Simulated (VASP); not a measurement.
# MgH2Rh2 (P4/mmm) in VASP: notebook

Runs on MgH2Rh2. Level: PBE. Tasks: single point, relaxation of cell and atoms.

Everything below comes from runs of VASP 6.6.1. Logs are shortened: lines on timing, memory, paths and dates and some standing lists are left out, and cuts for length are marked.

### 1 The cell of the first run

The structure is tetragonal, space group P4/mmm (No. 123). Conventional cell: a = 3.764 Å, b = 3.764 Å, c = 4.927 Å, α = 90.00°, β = 90.00°, γ = 90.00°. Mg (site symmetry 4/mmm) has 2 Rh at 2.46 Å and 8 H at 3.10 Å within 3.3 Å. H (site symmetry mmm) has 4 Rh at 1.88 Å within 2.5 Å. Rh (site symmetry 4/mmm) has 4 H at 1.88 Å and 2 Mg at 2.46 Å within 2.5 Å. Rh (site symmetry 4/mmm) has 4 H at 1.88 Å within 2.5 Å.

The cell was generated, and may not be a known phase.

### 2 Single point, PBE

Contents of INCAR:

```
  ALGO = Normal
  EDIFF = 1E-6
  ENCUT = 520
  GGA = PE
  ISIF = 2
  ISMEAR = 0
  LASPH = True
  LCHARG = False
  LREAL = False
  LWAVE = False
  NBANDS = 25
  NELM = 60
  PREC = Accurate
  SIGMA = 0.1
```

Contents of KPOINTS:

```
k-points
0
Gamma
  6 6 4
```

Contents of POSCAR:

```
MgH2Rh2
1.0
    3.7643491697      0.0000000000      0.0000000000
    0.0000000000      3.7643491697      0.0000000000
    0.0000000000      0.0000000000      4.9268780173
Mg H Rh
1 2 2
Direct
    0.0000000000      0.0000000000      0.5000000000
    0.0000000000      0.5000000000      0.0000000000
    0.5000000000      0.0000000000      0.0000000000
    0.0000000000      0.0000000000      0.0000000000
    0.5000000000      0.5000000000      0.0000000000
```

Potentials or basis: VASP PAW PBE potentials, release 64 (Mg, H, Rh_pv).

The run is started by

```console
$ cat potpaw_PBE.64/Mg/POTCAR potpaw_PBE.64/H/POTCAR potpaw_PBE.64/Rh_pv/POTCAR > POTCAR
$ mpirun -np 1 vasp_std > vasp.out
```

OUTCAR:

```text
EDIFF = 1E-6
   ENCUT = 520
   GGA = PE
   ISIF = 2
   ISMEAR = 0
   LASPH = True
   LREAL = False
   NELM = 60
   PREC = Accurate

 ion  position               nearest neighbor table
   1  0.000  0.000  0.500-   4 2.46   4 2.46
   2  0.000  0.500  0.000-   4 1.88   5 1.88   4 1.88   5 1.88
   3  0.500  0.000  0.000-   4 1.88   5 1.88   5 1.88   4 1.88
   4  0.000  0.000  0.000-   2 1.88   3 1.88   2 1.88   3 1.88   1 2.46   1 2.46   5 2.66   5 2.66
                             5 2.66   5 2.66
   5  0.500  0.500  0.000-   2 1.88   3 1.88   3 1.88   2 1.88   4 2.66   4 2.66   4 2.66   4 2.66

  LATTYP: Found a simple tetragonal cell.
 ALAT       =     3.7643491697
 C/A-ratio  =     1.3088259870

  Lattice vectors:

 A1 = (   3.7643491697,   0.0000000000,   0.0000000000)
 A2 = (   0.0000000000,   3.7643491697,   0.0000000000)
 A3 = (   0.0000000000,   0.0000000000,   4.9268780173)

Analysis of symmetry for initial positions (statically):
=====================================================================
 Subroutine PRICEL returns:
 Original cell was already a primitive cell.

 Routine SETGRP: Setting up the symmetry group for a
 simple tetragonal supercell.

 Subroutine GETGRP returns: Found 16 space group operations
 (whereof 16 operations were pure point group operations)
 out of a pool of 16 trial point group operations.

The static configuration has the point symmetry D_4h.

Analysis of symmetry for dynamics (positions and initial velocities):
=====================================================================
 Subroutine PRICEL returns:
 Original cell was already a primitive cell.

 Routine SETGRP: Setting up the symmetry group for a
 simple tetragonal supercell.

 Subroutine GETGRP returns: Found 16 space group operations
 (whereof 16 operations were pure point group operations)
 out of a pool of 16 trial point group operations.

The dynamic configuration has the point symmetry D_4h.

 Subroutine INISYM returns: Found 16 space group operations
 (whereof 16 operations are pure point group operations),
 and found     1 'primitive' translations

----------------------------------------------------------------------------------------

                                     Primitive cell

  volume of cell :      69.8155

  direct lattice vectors                    reciprocal lattice vectors
     3.764349170  0.000000000  0.000000000     0.265650171  0.000000000  0.000000000
     0.000000000  3.764349170  0.000000000     0.000000000  0.265650171  0.000000000
     0.000000000  0.000000000  4.926878017     0.000000000  0.000000000  0.202968289

  length of vectors
     3.764349170  3.764349170  4.926878017     0.265650171  0.265650171  0.202968289

  position of ions in fractional coordinates (direct lattice)
     0.000000000  0.000000000  0.500000000
     0.000000000  0.500000000  0.000000000
     0.500000000  0.000000000  0.000000000
     0.000000000  0.000000000  0.000000000
     0.500000000  0.500000000  0.000000000

  ion indices of the primitive-cell ions
   primitive index   ion index
                 1           1
                 2           2
                 3           3
                 4           4
                 5           5

----------------------------------------------------------------------------------------

 KPOINTS: k-points

Automatic generation of k-mesh.
 Grid dimensions read from file:
 generate k-points for:    6    6    4

 Generating k-lattice:

  Cartesian coordinates                     Fractional coordinates (reciprocal lattice)
     0.044275028  0.000000000  0.000000000     0.166666667  0.000000000  0.000000000
     0.000000000  0.044275028  0.000000000     0.000000000  0.166666667  0.000000000
     0.000000000  0.000000000  0.050742072     0.000000000  0.000000000  0.250000000

  Length of vectors
     0.044275028  0.044275028  0.050742072

  Shift w.r.t. Gamma in fractional coordinates (k-lattice)
     0.000000000  0.000000000  0.000000000

 Subroutine IBZKPT returns following result:
 ===========================================

 Found     30 irreducible k-points:

 Following reciprocal coordinates:
            Coordinates               Weight
  0.000000  0.000000  0.000000      1.000000
  0.166667  0.000000  0.000000      4.000000
  0.333333  0.000000  0.000000      4.000000
  0.500000  0.000000  0.000000      2.000000
  0.166667  0.166667  0.000000      4.000000
  0.333333  0.166667  0.000000      8.000000
[... 16 lines left out ...]
  0.333333  0.000000  0.500000      4.000000
  0.500000  0.000000  0.500000      2.000000
 [... further k-points ...]
   k-points           NKPTS =     30   k-points in BZ     NKDIM =     30   number of bands    NBANDS=     25
   number of dos      NEDOS =    301   number of ions     NIONS =      5
   total plane-waves  NPLWV =  31360
   dimension x,y,z NGX =    28 NGY =   28 NGZ =   40
   dimension x,y,z NGXF=    56 NGYF=   56 NGZF=   80
   ions per type =               1   2   2
   NGX,Y,Z   is equivalent  to a cutoff of  12.37, 12.37, 13.50 a.u.
   NGXF,Y,Z  is equivalent  to a cutoff of  24.73, 24.73, 26.99 a.u.
 SYSTEM =  unknown system
   PREC   = accura    normal or accurate (medium, high low for compatibility)
   ISTART =      0    job   : 0-new  1-cont  2-samecut
   ICHARG =      2    charge: 1-file 2-atom 10-const
   ISPIN  =      1    spin polarized calculation?
   LNONCOLLINEAR =      F non collinear calculations
   LSORBIT =      F    spin-orbit coupling
   LASPH  =      T    aspherical Exc in radial PAW
   ENCUT  =  520.0 eV  38.22 Ry    6.18 a.u.   7.00  7.00  9.16*2*pi/ulx,y,z
   NELM   =     60;   NELMIN=  2; NELMDL= -5     # of ELM steps
   EDIFF  = 0.1E-05   stopping-criterion for ELM
   LREAL  =      F    real-space projection
   EDIFFG = 0.1E-04   stopping-criterion for IOM
   NSW    =      0    number of steps for IOM
   IBRION =     -1    ionic relax: 0-MD 1-quasi-New 2-CG
   NFREE  =      0    steps in history (QN), initial steepest desc. (CG)
   ISIF   =      2    stress and relaxation
   ISYM   =      2    0-nonsym 1-usesym 2-fastsym
   POTIM  = 0.5000    time-step for ionic-motion
   TEBEG  =    0.0;   TEEND  =   0.0 temperature during run
   PSTRESS=    0.0 pullay stress
   NELECT =      34.0000    total number of electrons
   NUPDOWN=      -1.0000    fix difference up-down
   EMIN   =  10.00;   EMAX   =-10.00  energy-range for DOS
   EFERMI =   0.00;   METHOD = LEGACY
   ISMEAR =     0;   SIGMA  =   0.10  broadening in eV -4-tet -1-fermi 0-gaus
   EFERMI_NEDOS =   21; number of points for ismear=-14 and -15
   IALGO  =     38    algorithm
   IMIX   =      4    mixing-type and parameters
     AMIX     =   0.40;   BMIX     =  1.00
     AMIX_MAG =   1.60;   BMIX_MAG =  1.00
  volume/ion in A,a.u.               =      13.96        94.23
  Fermi-wavevector in a.u.,A,eV,Ry     =   1.288004  2.433975 22.571449  1.658955
  Thomas-Fermi vector in A             =   2.419984
   LORBIT       =      0    0 simple, 1 ext, 2 COOP (PROOUT), +10 PAW based schemes
   GGA     = PE    functional components
   LHFCALC =     F    Hartree Fock is set to
   AEXX    =    0.0000 exact exchange contribution
   IVDW    =     0    specifies the selected vdW correction
   LEPSILON=     F    determine dielectric tensor
   LRPA    =     F    only Hartree local field effects (RPA)
 non-spin polarized calculation
 Gauss-broadening in eV      SIGMA  =   0.10
  energy-cutoff  :      520.00
  volume of cell :       69.82
 maximum number of plane-waves:      1894
 NGX is ok and might be reduce to    28

 number of electron      34.0000006 magnetization

 Free energy of the ion-electron system (eV)
  ---------------------------------------------------
  ext. energy  EPLUGINS =         0.00000000
  ---------------------------------------------------
  free energy    TOTEN  =       -21.93893851 eV

  energy without entropy =      -21.91572610  energy(sigma->0) =      -21.92733231

 E-fermi :   4.6726     XC(G=0): -10.1068

 val. band max:        4.6725080845   @ k =   0.3333   0.3333   0.5000
 cond. band min:       4.6732113728   @ k =   0.3333   0.3333   0.2500
 fundamental gap:      0.0007032884
 Fermi energy:         4.6725699331

 k-point     1 :       0.0000    0.0000    0.0000
  band No.  band energies     occupation
      1     -41.4031      2.00000
      2     -41.4031      2.00000
      3     -41.1010      2.00000
      4     -41.0052      2.00000
      5     -41.0052      2.00000
      6     -40.7179      2.00000
[... 17 lines left out ...]
     24      13.8962      0.00000
     25      14.7900      0.00000

 k-point     2 :       0.1667    0.0000    0.0000
  band No.  band energies     occupation
      1     -41.3808      2.00000
      2     -41.3774      2.00000
      3     -41.0995      2.00000
      4     -41.0356      2.00000
      5     -41.0320      2.00000
      6     -40.7191      2.00000
[... 17 lines left out ...]
     24      13.8906      0.00000
     25      15.4603      0.00000

 k-point     3 :       0.3333    0.0000    0.0000
  band No.  band energies     occupation
      1     -41.3176      2.00000
      2     -41.3071      2.00000
      3     -41.1150      2.00000
      4     -41.1043      2.00000
      5     -41.0966      2.00000
      6     -40.7214      2.00000
[... 552 lines left out ...]
 k-point    23 :       0.3333    0.0000    0.5000
  band No.  band energies     occupation
      1     -41.3176      2.00000
      2     -41.3072      2.00000
      3     -41.1150      2.00000
      4     -41.1043      2.00000
      5     -41.0987      2.00000
      6     -40.7216      2.00000
[... 17 lines left out ...]
     24      13.2418      0.00000
     25      13.3598      0.00000

 k-point    24 :       0.5000    0.0000    0.5000
  band No.  band energies     occupation
      1     -41.2433      2.00000
      2     -41.2292      2.00000
      3     -41.1973      2.00000
      4     -41.1832      2.00000
      5     -41.0972      2.00000
      6     -40.7228      2.00000
[... 17 lines left out ...]
     24      13.8986      0.00000
     25      14.7215      0.00000

 [... further k-points ...]

------------------------ aborting loop because EDIFF is reached ----------------------------------------

  FORCE on cell =-STRESS in cart. coord.  units (eV):
  Direction    XX          YY          ZZ          XY          YZ          ZX
  --------------------------------------------------------------------------------------
  -------------------------------------------------------------------------------------
  Total       -0.0025364     -0.0025364      0.0631847      0.0000000     -0.0000000     -0.0000000
  in kB       -0.0582077     -0.0582077      1.4500096      0.0000000     -0.0000000     -0.0000000
  external PRESSURE =       0.4445314 kB  Pullay stress =       0.0000000 kB

 VOLUME and BASIS-vectors are now :
 -----------------------------------------------------------------------------
  energy-cutoff  :      520.00
  volume of cell :       69.82
      direct lattice vectors                 reciprocal lattice vectors
     3.764349170  0.000000000  0.000000000     0.265650171  0.000000000  0.000000000
     0.000000000  3.764349170  0.000000000     0.000000000  0.265650171  0.000000000
     0.000000000  0.000000000  4.926878017     0.000000000  0.000000000  0.202968289

 POSITION                                       TOTAL-FORCE (eV/Angst)
 -----------------------------------------------------------------------------------
      0.00000      0.00000      2.46344         0.000000      0.000000      0.000000
      0.00000      1.88217      0.00000         0.000000      0.000000      0.000000
      1.88217      0.00000      0.00000         0.000000      0.000000      0.000000
      0.00000      0.00000      0.00000         0.000000      0.000000      0.000000
      1.88217      1.88217      0.00000         0.000000      0.000000      0.000000
 -----------------------------------------------------------------------------------
    total drift:                                0.000000      0.000000     -0.000000

  FREE ENERGIE OF THE ION-ELECTRON SYSTEM (eV)
  ---------------------------------------------------
  free  energy   TOTEN  =       -21.9389385147 eV

  energy  without entropy=      -21.9157260976  energy(sigma->0) =      -21.92733231
```

Run time: 28 s. Hardware: 1 thread of Intel Xeon Platinum 8488C (Sapphire Rapids), shared host; peak memory 0.2 GiB.

Results:

```yaml
Free_energy: -21.9389 eV
Pressure: 0.0 GPa
Band_gap_on_the_k_mesh: zero (bands 17 and 18 overlap by 2.00 eV)
```

Levels at points of the mesh, in eV from the Fermi level:
| k point | band 14 | band 15 | band 16 | band 17 | band 18 | band 19 | band 20 | band 21 |
| --- | --- | --- | --- | --- | --- | --- | --- | --- |
| (0.00, 0.00, 0.00) | -0.20 | -0.20 | 0.34 | 0.38 | 1.86 | 2.67 | 4.45 | 4.45 |
| (0.50, 0.00, 0.00) | -1.74 | -1.64 | -1.28 | -1.17 | -1.13 | 3.59 | 3.84 | 4.06 |
| (0.50, 0.50, 0.00) | -1.58 | -1.52 | -1.07 | 0.07 | 0.07 | 3.12 | 3.12 | 3.31 |
| (0.00, 0.00, 0.50) | -0.45 | -0.20 | -0.20 | 0.38 | 1.86 | 5.60 | 5.60 | 6.43 |
| (0.50, 0.00, 0.50) | -1.68 | -1.30 | -1.18 | -1.03 | -0.40 | 0.68 | 1.46 | 7.62 |
| (0.50, 0.50, 0.50) | -1.57 | -1.51 | -0.52 | 0.07 | 0.07 | 0.97 | 2.99 | 3.66 |

### 3 Relaxation of cell and atoms, PBE

This run uses another cell than the first one, of 10.69 Å³/atom.

Contents of INCAR:

```
SYSTEM = MgH2Rh2
PREC = Accurate
ENCUT = 600
EDIFF = 1E-7
ISMEAR = 0
SIGMA = 0.1
LREAL = .FALSE.
LASPH = .TRUE.
NELM = 80
ALGO = Normal
ISIF = 3
LWAVE = .FALSE.
LCHARG = .FALSE.
GGA = PE
IBRION = 2
NSW = 90
EDIFFG = -0.04
```

Contents of KPOINTS:

```
regular mesh
0
G
  6 6 4
  0 0 0
```

POSCAR: that of step 2 with these lines changed.

```diff
@@ -2,5 +2,5 @@
 1.0
-    3.7643491697      0.0000000000      0.0000000000
-    0.0000000000      3.7643491697      0.0000000000
-    0.0000000000      0.0000000000      4.9268780173
+    3.5131753300      0.0000000000      0.0000000000
+    0.0000000000      3.5131753300      0.0000000000
+    0.0000000000      0.0000000000      4.3304144400
 Mg H Rh
```

Potentials or basis: VASP PAW PBE potentials, release 64 (Mg, H, Rh_pv).

The run is started by

```console
$ cat potpaw_PBE.64/Mg/POTCAR potpaw_PBE.64/H/POTCAR potpaw_PBE.64/Rh_pv/POTCAR > POTCAR
$ mpirun -np 1 vasp_std > vasp.out
```

It took 2.3 min on 1 thread of Intel Xeon Platinum 8488C (Sapphire Rapids), shared host; peak memory 0.21 GiB.

The run converged. Its results:

```yaml
Free_energy: -21.9268 eV
Relaxed_volume: 13.98 Å³/atom
Relaxed_cell: a = 3.767 Å, b = 3.767 Å, c = 4.927 Å, α = 90.00°, β = 90.00°, γ = 90.00°
Space_group_after_relaxing_to_0.1_Å: P4/mmm (No. 123)
Energy_gained_by_relaxing: 355.6 meV/atom
Ionic_steps: 7
Pressure_after_relaxing: -0.1 GPa
Band_gap_on_the_k_mesh: zero (bands 17 and 18 overlap by 1.99 eV)
```

Stress tensor (GPa, compression positive):
```
-0.21  0.00  0.00
 0.00 -0.21  0.00
 0.00  0.00  0.10
```

The path:
| step | energy change (eV) | largest force (eV/Å) | pressure (GPa) | volume (Å³) |
| --- | --- | --- | --- | --- |
| 1 | 0.0000 | 0.0000 | 44.05 | 53.45 |
| 2 | -1.2635 | 0.0000 | -10.66 | 79.56 |
| 3 | -1.6711 | 0.0000 | 0.12 | 68.59 |
| 4 | -1.7758 | 0.0000 | 0.45 | 69.35 |
| 5 | -1.7774 | 0.0000 | 0.57 | 69.46 |
| 6 | -1.7774 | 0.0000 | 0.55 | 69.44 |
| 7 | -1.7781 | 0.0000 | -0.11 | 69.91 |

Final structure:
```
Mg H Rh
1.0
     3.76661    0.00000    0.00000
     0.00000    3.76661    0.00000
     0.00000    0.00000    4.92736
Mg H Rh
1 2 2
Direct
  0.00000 0.00000 0.50000
  0.00000 0.50000 0.00000
  0.50000 0.00000 0.00000
  0.00000 0.00000 0.00000
  0.50000 0.50000 0.00000
```

Levels at points of the mesh, in eV from the Fermi level:
```
           k point  band 15  band 16  band 17  band 18  band 19  band 20
(0.00, 0.00, 0.00)    -0.20     0.34     0.38     1.85     2.67     4.45
(0.50, 0.00, 0.00)    -1.63    -1.28    -1.17    -1.12     3.59     3.84
(0.50, 0.50, 0.00)    -1.51    -1.06     0.07     0.07     3.13     3.31
(0.00, 0.00, 0.50)    -0.20    -0.20     0.38     1.85     5.59     5.59
(0.50, 0.00, 0.50)    -1.29    -1.17    -1.03    -0.39     0.68     1.46
(0.50, 0.50, 0.50)    -1.51    -0.52     0.07     0.07     0.97     3.66
```

Caveat: the k points lie up to 0.32 Å⁻¹ apart in the final cell, too coarse for converged energies and pressures of a metal; the volume moved by over 15 % at a fixed basis, so the end points are rough.
